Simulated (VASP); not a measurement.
# Mg (I4/mmm) in VASP: a series of runs

Mg is run at these levels: PBEsol; tasks: single point.

Everything below comes from runs of VASP 6.6.1. Logs are shortened: lines on timing, memory, paths and dates and some standing lists are left out, and cuts for length are marked.

### Step 1. The cell of the first run

The structure is tetragonal, space group I4/mmm (No. 139). The conventional cell has a = 3.079 Å, b = 3.079 Å, c = 4.421 Å, α = 90.00°, β = 90.00°, γ = 90.00°. Mg (site symmetry 4/mmm) has 12 Mg at 3.08 to 3.10 Å within 4.1 Å.

This isn't the form of Mg at room conditions, which is hcp.

### Step 2. Single point, PBEsol (strain -0.030 along x and y, -0.015 along z)

INCAR

```
PREC = Accurate
ENCUT = 520
EDIFF = 1E-7
ISMEAR = 0
SIGMA = 0.15
LREAL = False
LASPH = True
NELM = 60
ALGO = Fast
ISIF = 2
LWAVE = False
LCHARG = True
GGA = PS
LELF = True
LVHAR = True
NBANDS = 7
```

KPOINTS

```
Automatic mesh
0
Gamma
  18 18 18
```

POSCAR

```
Mg
1.0
    0.0000000000      2.1769283200      2.2105921600
    2.1769283200      0.0000000000      2.2105921600
    2.1769283200      2.1769283200      0.0000000000
Mg
1
Direct
    0.0000000000      0.0000000000      0.0000000000
```

Potentials or basis: VASP PAW PBE potentials, release 64 (Mg).

The run is started by

```
cat potpaw_PBE.64/Mg/POTCAR > POTCAR
mpirun -np 1 vasp_std > vasp.out
```

OUTCAR:

```text
PREC = Accurate
   ENCUT = 520
   EDIFF = 1E-7
   ISMEAR = 0
   LREAL = False
   LASPH = True
   NELM = 60
   ISIF = 2
   GGA = PS

 ion  position               nearest neighbor table
   1  0.000  0.000  0.000-

  LATTYP: Found a body centered tetragonal cell.
 ALAT       =     3.0786415545
 C/A-ratio  =     1.4360828443

  Lattice vectors:

 A1 = (  -2.1769283200,   0.0000000000,   2.2105921600)
 A2 = (   2.1769283200,   0.0000000000,   2.2105921600)
 A3 = (   0.0000000000,   2.1769283200,  -2.2105921600)

Analysis of symmetry for initial positions (statically):
=====================================================================
 Subroutine PRICEL returns:
 Original cell was already a primitive cell.

 Routine SETGRP: Setting up the symmetry group for a
 body centered tetragonal supercell.

 Subroutine GETGRP returns: Found 16 space group operations
 (whereof 16 operations were pure point group operations)
 out of a pool of 16 trial point group operations.

The static configuration has the point symmetry D_4h.

Analysis of symmetry for dynamics (positions and initial velocities):
=====================================================================
 Subroutine PRICEL returns:
 Original cell was already a primitive cell.

 Routine SETGRP: Setting up the symmetry group for a
 body centered tetragonal supercell.

 Subroutine GETGRP returns: Found 16 space group operations
 (whereof 16 operations were pure point group operations)
 out of a pool of 16 trial point group operations.

The dynamic configuration has the point symmetry D_4h.

 Subroutine INISYM returns: Found 16 space group operations
 (whereof 16 operations are pure point group operations),
 and found     1 'primitive' translations

----------------------------------------------------------------------------------------

                                     Primitive cell

  volume of cell :      20.9521

  direct lattice vectors                    reciprocal lattice vectors
     0.000000000  2.176928320  2.210592160    -0.229681426  0.229681426  0.226183739
     2.176928320  0.000000000  2.210592160     0.229681426 -0.229681426  0.226183739
     2.176928320  2.176928320  0.000000000     0.229681426  0.229681426 -0.226183739

  length of vectors
     3.102536802  3.102536802  3.078641554     0.395810811  0.395810811  0.395810811

  position of ions in fractional coordinates (direct lattice)
     0.000000000  0.000000000  0.000000000

  ion indices of the primitive-cell ions
   primitive index   ion index
                 1           1

----------------------------------------------------------------------------------------

 KPOINTS: Automatic mesh

Automatic generation of k-mesh.
 Grid dimensions read from file:
 generate k-points for:   18   18   18

 Generating k-lattice:

  Cartesian coordinates                     Fractional coordinates (reciprocal lattice)
    -0.012760079  0.012760079  0.012565763     0.055555556 -0.000000000  0.000000000
     0.012760079 -0.012760079  0.012565763    -0.000000000  0.055555556  0.000000000
     0.012760079  0.012760079 -0.012565763     0.000000000  0.000000000  0.055555556

  Length of vectors
     0.021989490  0.021989490  0.021989490

  Shift w.r.t. Gamma in fractional coordinates (k-lattice)
     0.000000000  0.000000000  0.000000000

 Subroutine IBZKPT returns following result:
 ===========================================

 Found    480 irreducible k-points:

 Following reciprocal coordinates:
            Coordinates               Weight
  0.000000  0.000000  0.000000      1.000000
  0.055556 -0.000000  0.000000      8.000000
  0.111111 -0.000000  0.000000      8.000000
  0.166667 -0.000000  0.000000      8.000000
  0.222222 -0.000000  0.000000      8.000000
  0.277778 -0.000000  0.000000      8.000000
[... 16 lines left out ...]
 -0.277778  0.055556  0.000000      8.000000
 -0.222222  0.055556  0.000000      8.000000
 [... further k-points ...]
   k-points           NKPTS =    480   k-points in BZ     NKDIM =    480   number of bands    NBANDS=      7
   number of dos      NEDOS =    301   number of ions     NIONS =      1
   total plane-waves  NPLWV =  13824
   dimension x,y,z NGX =    24 NGY =   24 NGZ =   24
   dimension x,y,z NGXF=    48 NGYF=   48 NGZF=   48
   ions per type =               1
   NGX,Y,Z   is equivalent  to a cutoff of  12.86, 12.86, 12.96 a.u.
   NGXF,Y,Z  is equivalent  to a cutoff of  25.72, 25.72, 25.92 a.u.
 SYSTEM =  unknown system
   PREC   = accura    normal or accurate (medium, high low for compatibility)
   ISTART =      0    job   : 0-new  1-cont  2-samecut
   ICHARG =      2    charge: 1-file 2-atom 10-const
   ISPIN  =      1    spin polarized calculation?
   LNONCOLLINEAR =      F non collinear calculations
   LSORBIT =      F    spin-orbit coupling
   LASPH  =      T    aspherical Exc in radial PAW
   ENCUT  =  520.0 eV  38.22 Ry    6.18 a.u.   5.77  5.77  5.72*2*pi/ulx,y,z
   NELM   =     60;   NELMIN=  2; NELMDL= -5     # of ELM steps
   EDIFF  = 0.1E-06   stopping-criterion for ELM
   LREAL  =      F    real-space projection
   EDIFFG = 0.1E-05   stopping-criterion for IOM
   NSW    =      0    number of steps for IOM
   IBRION =     -1    ionic relax: 0-MD 1-quasi-New 2-CG
   NFREE  =      0    steps in history (QN), initial steepest desc. (CG)
   ISIF   =      2    stress and relaxation
   ISYM   =      2    0-nonsym 1-usesym 2-fastsym
   POTIM  = 0.5000    time-step for ionic-motion
   TEBEG  =    0.0;   TEEND  =   0.0 temperature during run
   PSTRESS=    0.0 pullay stress
   NELECT =       2.0000    total number of electrons
   NUPDOWN=      -1.0000    fix difference up-down
   EMIN   =  10.00;   EMAX   =-10.00  energy-range for DOS
   EFERMI =   0.00;   METHOD = LEGACY
   ISMEAR =     0;   SIGMA  =   0.15  broadening in eV -4-tet -1-fermi 0-gaus
   EFERMI_NEDOS =   21; number of points for ismear=-14 and -15
   IALGO  =     68    algorithm
   IMIX   =      4    mixing-type and parameters
     AMIX     =   0.40;   BMIX     =  1.00
     AMIX_MAG =   1.60;   BMIX_MAG =  1.00
  volume/ion in A,a.u.               =      20.95       141.39
  Fermi-wavevector in a.u.,A,eV,Ry     =   0.748185  1.413865  7.616287  0.559781
  Thomas-Fermi vector in A             =   1.844414
   LORBIT       =      0    0 simple, 1 ext, 2 COOP (PROOUT), +10 PAW based schemes
   GGA     = PS    functional components
   LHFCALC =     F    Hartree Fock is set to
   AEXX    =    0.0000 exact exchange contribution
   IVDW    =     0    specifies the selected vdW correction
   LEPSILON=     F    determine dielectric tensor
   LRPA    =     F    only Hartree local field effects (RPA)
 non-spin polarized calculation
 RMM-DIIS sequential band-by-band and
 Gauss-broadening in eV      SIGMA  =   0.15
  energy-cutoff  :      520.00
  volume of cell :       20.95
 maximum number of plane-waves:       588
   NGX = 11   NGY = 11   NGZ = 11

 number of electron       2.0000000 magnetization

 Free energy of the ion-electron system (eV)
  ---------------------------------------------------
  ext. energy  EPLUGINS =         0.00000000
  ---------------------------------------------------
  free energy    TOTEN  =        -1.69617286 eV

  energy without entropy =       -1.69135380  energy(sigma->0) =       -1.69376333

 E-fermi :   3.0485     XC(G=0):  -8.8262

 val. band max:        3.0446786765   @ k =  -0.1667   0.4444   0.3333
 cond. band min:       3.0548297089   @ k =  -0.3889   0.2778   0.0556
 fundamental gap:      0.0101510324
 Fermi energy:         3.0485142222

 k-point     1 :       0.0000    0.0000    0.0000
  band No.  band energies     occupation
      1      -4.2497      2.00000
      2      15.9170      0.00000
      3      16.0344      0.00000
      4      16.0344      0.00000
      5      18.4210      0.00000
      6      18.4210      0.00000
      7      18.4535      0.00000

 k-point     2 :       0.0556   -0.0000    0.0000
  band No.  band energies     occupation
      1      -4.1767      2.00000
      2      14.8066      0.00000
      3      15.8086      0.00000
      4      15.8956      0.00000
      5      18.3364      0.00000
      6      18.6792      0.00000
      7      18.7109      0.00000

 k-point     3 :       0.1111   -0.0000    0.0000
  band No.  band energies     occupation
      1      -3.9581      2.00000
      2      12.9274      0.00000
      3      15.4892      0.00000
      4      15.6010      0.00000
      5      18.0706      0.00000
      6      19.3303      0.00000
      7      19.3851      0.00000

 k-point     4 :       0.1667   -0.0000    0.0000
  band No.  band energies     occupation
      1      -3.5949      2.00000
      2      11.0210      0.00000
      3      15.1614      0.00000
      4      15.3020      0.00000
      5      17.7556      0.00000
      6      19.5271      0.00000
      7      20.0029      0.00000

 k-point     5 :       0.2222   -0.0000    0.0000
  band No.  band energies     occupation
      1      -3.0891      2.00000
      2       9.1782      0.00000
      3      14.8932      0.00000
      4      15.0646      0.00000
      5      17.4737      0.00000
      6      18.5901      0.00000
      7      19.0663      0.00000
[... 161 lines left out ...]
 k-point    22 :      -0.3333    0.0556    0.0000
  band No.  band energies     occupation
      1      -1.2955      2.00000
      2       5.2899      0.00000
      3      13.0984      0.00000
      4      15.5227      0.00000
      5      16.6295      0.00000
      6      17.2079      0.00000
      7      17.9800      0.00000

 k-point    23 :      -0.2778    0.0556    0.0000
  band No.  band energies     occupation
      1      -2.1241      2.00000
      2       6.8947      0.00000
      3      13.1604      0.00000
      4      15.7670      0.00000
      5      17.1042      0.00000
      6      17.7661      0.00000
      7      18.1859      0.00000

 k-point    24 :      -0.2222    0.0556    0.0000
  band No.  band energies     occupation
      1      -2.8175      2.00000
      2       8.6041      0.00000
      3      13.3379      0.00000
      4      15.9426      0.00000
      5      17.8550      0.00000
      6      18.0293      0.00000
      7      18.8843      0.00000

 [... further k-points ...]

------------------------ aborting loop because EDIFF is reached ----------------------------------------

  FORCE on cell =-STRESS in cart. coord.  units (eV):
  Direction    XX          YY          ZZ          XY          YZ          ZX
  --------------------------------------------------------------------------------------
  -------------------------------------------------------------------------------------
  Total        0.4507826      0.4507826      0.4224564      0.0000000     -0.0000000     -0.0000000
  in kB       34.4707603     34.4707603     32.3046881      0.0000000     -0.0000000     -0.0000000
  external PRESSURE =      33.7487362 kB  Pullay stress =       0.0000000 kB

 VOLUME and BASIS-vectors are now :
 -----------------------------------------------------------------------------
  energy-cutoff  :      520.00
  volume of cell :       20.95
      direct lattice vectors                 reciprocal lattice vectors
     0.000000000  2.176928320  2.210592160    -0.229681426  0.229681426  0.226183739
     2.176928320  0.000000000  2.210592160     0.229681426 -0.229681426  0.226183739
     2.176928320  2.176928320  0.000000000     0.229681426  0.229681426 -0.226183739

 POSITION                                       TOTAL-FORCE (eV/Angst)
 -----------------------------------------------------------------------------------
      0.00000      0.00000      0.00000         0.000000      0.000000      0.000000
 -----------------------------------------------------------------------------------
    total drift:                               -0.000000      0.000000      0.000000

  FREE ENERGIE OF THE ION-ELECTRON SYSTEM (eV)
  ---------------------------------------------------
  free  energy   TOTEN  =        -1.6961728592 eV

  energy  without entropy=       -1.6913537953  energy(sigma->0) =       -1.69376333
```

It took 21 s on 1 thread of Intel Xeon 8481C, shared host; peak memory 0.2 GiB.

Results:

```yaml
Free_energy: -1.6962 eV
Pressure: 3.4 GPa
Band_gap_on_the_k_mesh: zero (bands 1 and 2 overlap by 2.49 eV)
```

Levels at points of the mesh, in eV from the Fermi level:
| k point | band 1 | band 2 | band 3 | band 4 | band 5 |
| --- | --- | --- | --- | --- | --- |
| (0.00, 0.00, 0.00) | -7.30 | 12.87 | 12.99 | 12.99 | 15.37 |
| (0.50, 0.00, 0.00) | -1.84 | -1.26 | 11.62 | 11.93 | 12.84 |
| (0.50, 0.50, 0.00) | -0.36 | 0.71 | 6.40 | 7.62 | 7.62 |
| (0.50, 0.00, 0.50) | -0.15 | 0.95 | 6.23 | 7.35 | 7.40 |

Caveat: the cell differs from its parent crystal (strain -0.030 along x and y, -0.015 along z); the cell stands under pressure; the PAW data sets were made with another functional, which shifts forces and pressure a little.

### Step 3. Single point, PBEsol (strain -0.015 along x and y, -0.030 along z)

INCAR

```
SYSTEM = Mg
PREC = Accurate
ENCUT = 520
EDIFF = 1E-7
ISMEAR = 0
SIGMA = 0.15
LREAL = .False.
LASPH = .True.
NELM = 100
ALGO = Normal
ISIF = 2
LWAVE = .False.
LCHARG = .True.
GGA = PS
LELF = .True.
LVHAR = .True.
NBANDS = 7
```

KPOINTS

```
regular mesh
0
Gamma
  18 18 18
  0 0 0
```

POSCAR

```
Mg
1.0
    0.0000000000      2.2105921600      2.1769283200
    2.2105921600      0.0000000000      2.1769283200
    2.2105921600      2.2105921600      0.0000000000
Mg
1
Direct
    0.0000000000      0.0000000000      0.0000000000
```

Potentials or basis: VASP PAW PBE potentials, release 64 (Mg).

The run is started by

```
cat potpaw_PBE.64/Mg/POTCAR > POTCAR
mpirun -np 1 vasp_std > vasp.out
```

It took 19 s on 1 thread of Intel Xeon 8481C, shared host; peak memory 0.19 GiB.

The run converged. Its results:

```
Free energy            : -1.7023 eV
Pressure               : 2.6 GPa
Band gap on the k mesh : zero (bands 1 and 2 overlap by 2.53 eV)
```

Stress tensor (GPa, compression positive):
```
2.58 0.00 0.00
0.00 2.58 0.00
0.00 0.00 2.74
```

Levels at points of the mesh, in eV from the Fermi level:
```csv
k point,band 1,band 2,band 3,band 4,band 5,band 6
"(0.00, 0.00, 0.00)",-7.23,12.81,12.81,12.93,15.18,15.21
"(0.50, 0.00, 0.00)",-1.81,-1.25,11.54,11.84,12.72,13.00
"(0.50, 0.50, 0.00)",-0.08,1.02,6.14,7.21,7.21,10.43
"(0.50, 0.00, 0.50)",-0.29,0.79,6.31,7.43,7.48,10.64
```

Caveat: the cell differs from its parent crystal (strain -0.015 along x and y, -0.030 along z); the PAW data sets were made with another functional, which shifts forces and pressure a little.

### Step 4. Single point, PBEsol (strain +0.030 along x and y, +0.000 along z)

INCAR

```
PREC     = Accurate       # precision mode
ENCUT    = 520            # plane-wave cutoff, eV
EDIFF    = 1E-6           # SCF threshold, eV
ISMEAR   = 0              # smearing method
SIGMA    = 0.15           # smearing width, eV
LREAL    = F              # projectors in reciprocal space
LASPH    = T              # aspherical terms in the spheres
NELM     = 80             # most SCF steps
ALGO     = Normal         # electronic algorithm
ISIF     = 2              # what is computed and relaxed
LWAVE    = F              # write WAVECAR
LCHARG   = F              # write CHGCAR
GGA      = PS             # functional
NBANDS   = 7              # bands
```

KPOINTS

```
regular mesh
0
Gamma
  18 18 18
```

POSCAR

```
Mg
1.0
    0.0000000000      2.3115836800      2.2442560000
    2.3115836800      0.0000000000      2.2442560000
    2.3115836800      2.3115836800      0.0000000000
Mg
1
Direct
    0.0000000000      0.0000000000      0.0000000000
```

The run is started by

```
cat potpaw_PBE.64/Mg/POTCAR > POTCAR
mpirun -np 1 vasp_std > vasp.out
```

Run time: 14 s. Hardware: 1 thread of Intel Xeon 8481C, shared host; peak memory 0.21 GiB.

It converged, with:

- Free energy: -1.7046 eV
- Pressure: -1.9 GPa
- Band gap on the k mesh: zero (bands 1 and 2 overlap by 2.58 eV)

Stress tensor (GPa, compression positive):
```
-1.99  0.00  0.00
 0.00 -1.99  0.00
 0.00  0.00 -1.67
```

Levels at points of the mesh, in eV from the Fermi level:
| k point | band 1 | band 2 | band 3 | band 4 | band 5 | band 6 |
| --- | --- | --- | --- | --- | --- | --- |
| (0.00, 0.00, 0.00) | -6.70 | 12.05 | 12.05 | 12.25 | 13.78 | 13.84 |
| (0.50, 0.00, 0.00) | -1.60 | -1.25 | 10.79 | 11.29 | 11.39 | 11.86 |
| (0.50, 0.50, 0.00) | 0.07 | 1.09 | 5.84 | 6.46 | 6.46 | 9.16 |
| (0.50, 0.00, 0.50) | -0.29 | 0.65 | 6.15 | 6.84 | 6.95 | 9.56 |

Caveat: the cell differs from its parent crystal (strain +0.030 along x and y, +0.000 along z); the PAW data sets were made with another functional, which shifts forces and pressure a little.

### Step 5. The runs side by side

```tsv
cell	gap on the mesh (eV)	pressure (GPa)
a = 3.103, b = 3.103, c = 3.079 Å, angles 60.3, 60.3, 59.5°, 1 atom	none	3.4
a = 3.103, b = 3.103, c = 3.126 Å, angles 59.7, 59.7, 60.5°, 1 atom	none	2.6
a = 3.222, b = 3.222, c = 3.269 Å, angles 59.5, 59.5, 61.0°, 1 atom	none	-1.9
```

Alike in all rows: task single point; level PBEsol; potentials or basis VASP PAW PBE potentials, release 64 (Mg); no spin polarisation; k mesh 18 × 18 × 18; cutoff (eV) 520; smearing gaussian 0.15 eV.

Caveats: the PAW data sets were made with another functional, which shifts forces and pressure a little; the cell stands under pressure (at least some runs).

Absolute energies hang on the potentials; compare differences alone.
